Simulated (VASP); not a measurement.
# Be24Cl in VASP: notebook

The runs below take Be24Cl through single point, with LDA.

Everything below comes from runs of VASP 6.6.1. Logs are shortened: lines on timing, memory, paths and dates and some standing lists are left out, and cuts for length are marked.

## 1. The cell of the first run

The cell holds a slab with vacuum, 25 atoms: a = 4.452 Å, b = 7.033 Å, c = 19.800 Å, α = 90.00°, β = 90.00°, γ = 90.00°.

## 2. Single point, LDA

Input file INCAR:

```
PREC     = Accurate       # precision mode
ENCUT    = 520            # plane-wave cutoff, eV
EDIFF    = 1E-6           # SCF threshold, eV
ISMEAR   = 0              # smearing method
SIGMA    = 0.1            # smearing width, eV
LREAL    = Auto         
LASPH    = T              # aspherical terms in the spheres
NELM     = 60             # most SCF steps
ALGO     = Normal         # electronic algorithm
ISIF     = 2              # what is computed and relaxed
LWAVE    = F              # write WAVECAR
LCHARG   = F              # write CHGCAR
LDIPOL   = T            
IDIPOL   = 3            
DIPOL    = 0.5 0.5 0.321
NBANDS   = 46             # bands
```

Input file KPOINTS:

```
regular mesh
0
Gamma
  6 4 1
```

Input file POSCAR:

```
Be24Cl
1.0
    4.4524297778      0.0000000000      0.0000000000
    0.0000000000      7.0331519559      0.0000000000
    0.0000000000      0.0000000000     19.7998741415
Be Cl
24 1
Direct
    0.0000000000      0.3750000000      0.2020214862
    0.0000000000      0.8750000000      0.2020214862
    0.5000000000      0.3750000000      0.2020214862
    0.5000000000      0.8750000000      0.2020214862
    0.2500000000      0.1250000000      0.2344789088
    0.2500000000      0.6250000000      0.2344789088
    0.7500000000      0.1250000000      0.2344789088
    0.7500000000      0.6250000000      0.2344789088
    0.2500000000      0.3750000000      0.2993937541
    0.2500000000      0.8750000000      0.2993937541
    0.7500000000      0.3750000000      0.2993937541
    0.7500000000      0.8750000000      0.2993937541
    0.0000000000      0.1250000000      0.3261495625
    0.0000000000      0.6250000000      0.3261495625
    0.5000000000      0.1250000000      0.3261495625
    0.5000000000      0.6250000000      0.3261495625
    0.0000000000      0.3750000000      0.3969669015
    0.0000000000      0.8750000000      0.3969669015
    0.5000000000      0.3750000000      0.3969669015
    0.5000000000      0.8750000000      0.3969669015
    0.2500000000      0.1250000000      0.4191882273
    0.2500000000      0.6250000000      0.4191882273
    0.7500000000      0.1250000000      0.4191882273
    0.7500000000      0.6250000000      0.4191882273
    0.4166666667      0.2500000000      0.5042628639
```

Potentials or basis: VASP PAW LDA potentials, release 64 (Be, Cl).

Command:

```
cat potpaw_LDA.64/Be/POTCAR potpaw_LDA.64/Cl/POTCAR > POTCAR
mpirun -np 1 vasp_std > vasp.out
```

OUTCAR:

```text
PREC = Accurate
   ENCUT = 520
   EDIFF = 1E-6
   ISMEAR = 0
   LREAL = Auto
   LASPH = T
   NELM = 60
   ISIF = 2

 ion  position               nearest neighbor table
   1  0.000  0.375  0.202-   5 2.18   6 2.18   7 2.18   8 2.18   3 2.23   3 2.23  11 2.23   9 2.23

   2  0.000  0.875  0.202-   5 2.18   6 2.18   7 2.18   8 2.18   4 2.23   4 2.23  12 2.23  10 2.23

   3  0.500  0.375  0.202-   5 2.18   6 2.18   7 2.18   8 2.18   1 2.23   1 2.23  11 2.23   9 2.23
[... 39 lines left out ...]
  23  0.750  0.125  0.419-  17 2.13  18 2.13  19 2.13  20 2.13  13 2.15  15 2.15  21 2.23  21 2.23
                            25 2.41
  24  0.750  0.625  0.419-  17 2.13  18 2.13  19 2.13  20 2.13  14 2.15  16 2.15  22 2.23  22 2.23

  25  0.417  0.250  0.504-  21 2.04  19 2.33  23 2.41

  LATTYP: Found a simple orthorhombic cell.
 ALAT       =     4.4524297778
 B/A-ratio  =     1.5796210849
 C/A-ratio  =     4.4469817896

  Lattice vectors:

 A1 = (   4.4524297778,   0.0000000000,   0.0000000000)
 A2 = (   0.0000000000,   7.0331519559,   0.0000000000)
 A3 = (   0.0000000000,   0.0000000000,  19.7998741415)

Analysis of symmetry for initial positions (statically):
=====================================================================
 Subroutine PRICEL returns:
 Original cell was already a primitive cell.

 Routine SETGRP: Setting up the symmetry group for a
 simple orthorhombic supercell.

 Subroutine GETGRP returns: Found  1 space group operations
 (whereof  1 operations were pure point group operations)
 out of a pool of  8 trial point group operations.

The static configuration has the point symmetry C_1 .

Analysis of symmetry for dynamics (positions and initial velocities):
=====================================================================
 Subroutine PRICEL returns:
 Original cell was already a primitive cell.

 Routine SETGRP: Setting up the symmetry group for a
 simple orthorhombic supercell.

 Subroutine GETGRP returns: Found  1 space group operations
 (whereof  1 operations were pure point group operations)
 out of a pool of  8 trial point group operations.

The dynamic configuration has the point symmetry C_1 .

 Subroutine INISYM returns: Found  1 space group operations
 (whereof  1 operations are pure point group operations),
 and found     1 'primitive' translations

----------------------------------------------------------------------------------------

                                     Primitive cell

  volume of cell :     620.0254

  direct lattice vectors                    reciprocal lattice vectors
     4.452429778  0.000000000  0.000000000     0.224596468  0.000000000  0.000000000
     0.000000000  7.033151956  0.000000000     0.000000000  0.142183761  0.000000000
     0.000000000  0.000000000 19.799874141     0.000000000  0.000000000  0.050505372

  length of vectors
     4.452429778  7.033151956 19.799874141     0.224596468  0.142183761  0.050505372

  position of ions in fractional coordinates (direct lattice)
     0.000000000  0.375000000  0.202021486
     0.000000000  0.875000000  0.202021486
     0.500000000  0.375000000  0.202021486
     0.500000000  0.875000000  0.202021486
     0.250000000  0.125000000  0.234478909
     0.250000000  0.625000000  0.234478909
[... 17 lines left out ...]
     0.750000000  0.625000000  0.419188227
     0.416666667  0.250000000  0.504262864

  ion indices of the primitive-cell ions
   primitive index   ion index
                 1           1
                 2           2
                 3           3
                 4           4
                 5           5
                 6           6
[... 17 lines left out ...]
                24          24
                25          25

----------------------------------------------------------------------------------------

 KPOINTS: regular mesh

Automatic generation of k-mesh.
 Grid dimensions read from file:
 generate k-points for:    6    4    1

 Generating k-lattice:

  Cartesian coordinates                     Fractional coordinates (reciprocal lattice)
     0.037432745  0.000000000  0.000000000     0.166666667  0.000000000  0.000000000
     0.000000000  0.035545940  0.000000000     0.000000000  0.250000000  0.000000000
     0.000000000  0.000000000  0.050505372     0.000000000  0.000000000  1.000000000

  Length of vectors
     0.037432745  0.035545940  0.050505372

  Shift w.r.t. Gamma in fractional coordinates (k-lattice)
     0.000000000  0.000000000  0.000000000

 Subroutine IBZKPT returns following result:
 ===========================================

 Found     14 irreducible k-points:

 Following reciprocal coordinates:
            Coordinates               Weight
  0.000000  0.000000  0.000000      1.000000
  0.166667  0.000000  0.000000      2.000000
  0.333333  0.000000  0.000000      2.000000
  0.500000  0.000000  0.000000      1.000000
  0.000000  0.250000  0.000000      2.000000
  0.166667  0.250000  0.000000      2.000000
  0.166667 -0.250000  0.000000      2.000000
  0.333333  0.250000  0.000000      2.000000
  0.333333 -0.250000  0.000000      2.000000
  0.500000  0.250000  0.000000      2.000000
  0.000000  0.500000  0.000000      1.000000
  0.166667  0.500000  0.000000      2.000000
  0.333333  0.500000  0.000000      2.000000
  0.500000  0.500000  0.000000      1.000000
   k-points           NKPTS =     14   k-points in BZ     NKDIM =     14   number of bands    NBANDS=     46
   number of dos      NEDOS =    301   number of ions     NIONS =     25
   total plane-waves  NPLWV = 291600
   dimension x,y,z NGX =    36 NGY =   54 NGZ =  150
   dimension x,y,z NGXF=    72 NGYF=  108 NGZF=  300
   ions per type =              24   1
   NGX,Y,Z   is equivalent  to a cutoff of  13.44, 12.76, 12.59 a.u.
   NGXF,Y,Z  is equivalent  to a cutoff of  26.88, 25.53, 25.19 a.u.
 SYSTEM =  unknown system
   PREC   = accura    normal or accurate (medium, high low for compatibility)
   ISTART =      0    job   : 0-new  1-cont  2-samecut
   ICHARG =      2    charge: 1-file 2-atom 10-const
   ISPIN  =      1    spin polarized calculation?
   LNONCOLLINEAR =      F non collinear calculations
   LSORBIT =      F    spin-orbit coupling
   LASPH  =      T    aspherical Exc in radial PAW
   ENCUT  =  520.0 eV  38.22 Ry    6.18 a.u.   8.28 13.08 36.81*2*pi/ulx,y,z
   NELM   =     60;   NELMIN=  2; NELMDL= -5     # of ELM steps
   EDIFF  = 0.1E-05   stopping-criterion for ELM
   LREAL  =      T    real-space projection
   EDIFFG = 0.1E-04   stopping-criterion for IOM
   NSW    =      0    number of steps for IOM
   IBRION =     -1    ionic relax: 0-MD 1-quasi-New 2-CG
   NFREE  =      0    steps in history (QN), initial steepest desc. (CG)
   ISIF   =      2    stress and relaxation
   ISYM   =      2    0-nonsym 1-usesym 2-fastsym
   POTIM  = 0.5000    time-step for ionic-motion
   TEBEG  =    0.0;   TEEND  =   0.0 temperature during run
   PSTRESS=    0.0 pullay stress
   NELECT =      55.0000    total number of electrons
   NUPDOWN=      -1.0000    fix difference up-down
   EMIN   =  10.00;   EMAX   =-10.00  energy-range for DOS
   EFERMI =   0.00;   METHOD = LEGACY
   ISMEAR =     0;   SIGMA  =   0.10  broadening in eV -4-tet -1-fermi 0-gaus
   EFERMI_NEDOS =   21; number of points for ismear=-14 and -15
   IALGO  =     38    algorithm
   IMIX   =      4    mixing-type and parameters
     AMIX     =   0.40;   BMIX     =  1.00
     AMIX_MAG =   1.60;   BMIX_MAG =  1.00
  volume/ion in A,a.u.               =      24.80       167.37
  Fermi-wavevector in a.u.,A,eV,Ry     =   0.730117  1.379721  7.252872  0.533071
  Thomas-Fermi vector in A             =   1.822008
   LORBIT       =      0    0 simple, 1 ext, 2 COOP (PROOUT), +10 PAW based schemes
   GGA     = CA    functional components
   LHFCALC =     F    Hartree Fock is set to
   AEXX    =    0.0000 exact exchange contribution
   IVDW    =     0    specifies the selected vdW correction
   LEPSILON=     F    determine dielectric tensor
   LRPA    =     F    only Hartree local field effects (RPA)
 non-spin polarized calculation
 Gauss-broadening in eV      SIGMA  =   0.10
  energy-cutoff  :      520.00
  volume of cell :      620.03
 maximum number of plane-waves:     16734
 NGX is ok and might be reduce to    36

 dipolmoment           0.000000      0.000000     -0.133443 electrons x Angstroem

 number of electron      55.0000000 magnetization

 dipolmoment           0.000000      0.000000      0.090010 electrons x Angstroem

 Free energy of the ion-electron system (eV)
  ---------------------------------------------------
  ext. energy  EPLUGINS =         0.00000000
  ---------------------------------------------------
  free energy    TOTEN  =       -96.53012287 eV

  energy without entropy =      -96.50927316  energy(sigma->0) =      -96.51969801

 E-fermi :  -1.0558     XC(G=0):  -4.4545

 val. band max:       -1.1239684939   @ k =   0.5000   0.5000   0.0000
 cond. band min:      -1.0297993676   @ k =   0.1667  -0.2500   0.0000
 fundamental gap:      0.0941691263
 Fermi energy:        -1.0558061590

 k-point     1 :       0.0000    0.0000    0.0000
  band No.  band energies     occupation
      1     -17.2630      2.00000
      2     -11.4758      2.00000
      3      -9.4601      2.00000
      4      -9.3512      2.00000
      5      -9.3191      2.00000
      6      -7.5734      2.00000
[... 577 lines left out ...]
     38       3.4981      0.00000
     39       3.5268      0.00000
 [bands above 39 left out]

------------------------ aborting loop because EDIFF is reached ----------------------------------------

 vacuum level on the upper side and lower side of the slab       (xc-potential included)         0.247        -0.259

  FORCE on cell =-STRESS in cart. coord.  units (eV):
  Direction    XX          YY          ZZ          XY          YZ          ZX
  --------------------------------------------------------------------------------------
  -------------------------------------------------------------------------------------
  Total        2.3973309     -3.8127137     -0.5605858      0.0319501     -1.8951762      0.4954498
  in kB        6.1948253     -9.8522464     -1.4485823      0.0825606     -4.8972318      1.2802676
  external PRESSURE =      -1.7020011 kB  Pullay stress =       0.0000000 kB

 VOLUME and BASIS-vectors are now :
 -----------------------------------------------------------------------------
  energy-cutoff  :      520.00
  volume of cell :      620.03
      direct lattice vectors                 reciprocal lattice vectors
     4.452429778  0.000000000  0.000000000     0.224596468  0.000000000  0.000000000
     0.000000000  7.033151956  0.000000000     0.000000000  0.142183761  0.000000000
     0.000000000  0.000000000 19.799874141     0.000000000  0.000000000  0.050505372

 POSITION                                       TOTAL-FORCE (eV/Angst)
 -----------------------------------------------------------------------------------
      0.00000      2.63743      4.00000         0.032034     -0.050834      0.531832
      0.00000      6.15401      4.00000        -0.043747      0.022835      0.550489
      2.22621      2.63743      4.00000        -0.021198      0.038858      0.585931
      2.22621      6.15401      4.00000         0.045000     -0.184824      0.537107
      1.11311      0.87914      4.64265        -0.025215      0.069247     -0.648251
      1.11311      4.39572      4.64265        -0.009830     -0.033967     -0.668188
[... 17 lines left out ...]
      3.33932      4.39572      8.29987         0.209972     -0.027654     -0.051302
      1.85518      1.75829      9.98434         0.331918     -0.737852      0.010478
 -----------------------------------------------------------------------------------
    total drift:                                0.000004      0.003913     -0.002170

  FREE ENERGIE OF THE ION-ELECTRON SYSTEM (eV)
  ---------------------------------------------------
  free  energy   TOTEN  =       -96.5301228682 eV

  energy  without entropy=      -96.5092731608  energy(sigma->0) =      -96.51969801

 vacuum level on the upper side and lower side of the slab         3.944         3.438
```

Wall time 18 min (1 thread of Intel Xeon Platinum 8488C (Sapphire Rapids), shared host); peak memory 0.61 GiB.

What came out:

```yaml
Free_energy: -96.5301 eV
Largest_force: 0.948 eV/Å
Band_gap_on_the_k_mesh: zero (an odd number of electrons rules out a gap without spin polarisation)
```

Forces in eV/Å, atoms in the order of the input:
```
Be   0.032 -0.051  0.532
Be  -0.044  0.023  0.550
Be  -0.021  0.039  0.586
Be   0.045 -0.185  0.537
Be  -0.025  0.069 -0.648
Be  -0.010 -0.034 -0.668
Be   0.024  0.065 -0.625
Be   0.001  0.111 -0.783
Be  -0.148  0.023  0.209
Be  -0.037 -0.095  0.028
Be   0.123  0.102 -0.006
Be   0.052 -0.051  0.060
Be   0.097  0.051  0.135
Be  -0.073  0.050 -0.069
Be   0.004 -0.012  0.366
Be   0.062  0.155 -0.018
Be  -0.336  0.540 -0.703
Be  -0.046 -0.154 -0.087
Be   0.167  0.352  0.184
Be  -0.005 -0.235 -0.334
Be  -0.005 -0.217  0.528
Be  -0.170  0.242 -0.080
Be  -0.230 -0.026  0.345
Be   0.210 -0.028 -0.051
Cl   0.332 -0.738  0.010
```

## 3. Single point, LDA

INCAR is that of step 2.

KPOINTS is that of step 2.

POSCAR is that of step 2.

Potentials or basis: VASP PAW LDA potentials, release 64 (Be, Cl).

Command:

```
cat potpaw_LDA.64/Be/POTCAR potpaw_LDA.64/Cl/POTCAR > POTCAR
mpirun -np 1 vasp_std > vasp.out
```

It took 27 min on 1 thread of Intel Xeon 6975P-C (Granite Rapids), shared host; peak memory 0.61 GiB.

The run converged. Its results:

- Free energy: -96.5301 eV
- Largest force: 0.948 eV/Å
- Band gap on the k mesh: zero (an odd number of electrons rules out a gap without spin polarisation)

Forces in eV/Å, atoms in the order of the input:
```
Be   0.032 -0.051  0.532
Be  -0.044  0.023  0.550
Be  -0.021  0.039  0.586
Be   0.045 -0.185  0.537
Be  -0.025  0.069 -0.648
Be  -0.010 -0.034 -0.668
Be   0.024  0.065 -0.625
Be   0.001  0.111 -0.783
Be  -0.148  0.023  0.209
Be  -0.037 -0.095  0.028
Be   0.123  0.102 -0.006
Be   0.052 -0.051  0.060
Be   0.097  0.051  0.135
Be  -0.073  0.050 -0.069
Be   0.004 -0.012  0.366
Be   0.062  0.155 -0.018
Be  -0.336  0.540 -0.703
Be  -0.046 -0.154 -0.087
Be   0.167  0.352  0.184
Be  -0.005 -0.235 -0.334
Be  -0.005 -0.217  0.528
Be  -0.170  0.242 -0.080
Be  -0.230 -0.026  0.345
Be   0.210 -0.028 -0.051
Cl   0.332 -0.738  0.010
```

Levels at points of the mesh, in eV from the Fermi level:
| k point | band 25 | band 26 | band 27 | band 28 | band 29 | band 30 |
| --- | --- | --- | --- | --- | --- | --- |
| (0.00, 0.00, 0.00) | -1.46 | -0.99 | -0.12 | 0.03 | 0.26 | 0.74 |
| (0.50, 0.00, 0.00) | -0.73 | -0.15 | 0.70 | 0.72 | 1.32 | 1.42 |
| (0.00, 0.50, 0.00) | -1.17 | -1.00 | -0.98 | -0.72 | 0.14 | 0.42 |
| (0.50, 0.50, 0.00) | -0.59 | -0.36 | -0.07 | 0.22 | 0.40 | 0.51 |

The gap in the log of VASP goes by the Fermi energy; the results here count the filled bands.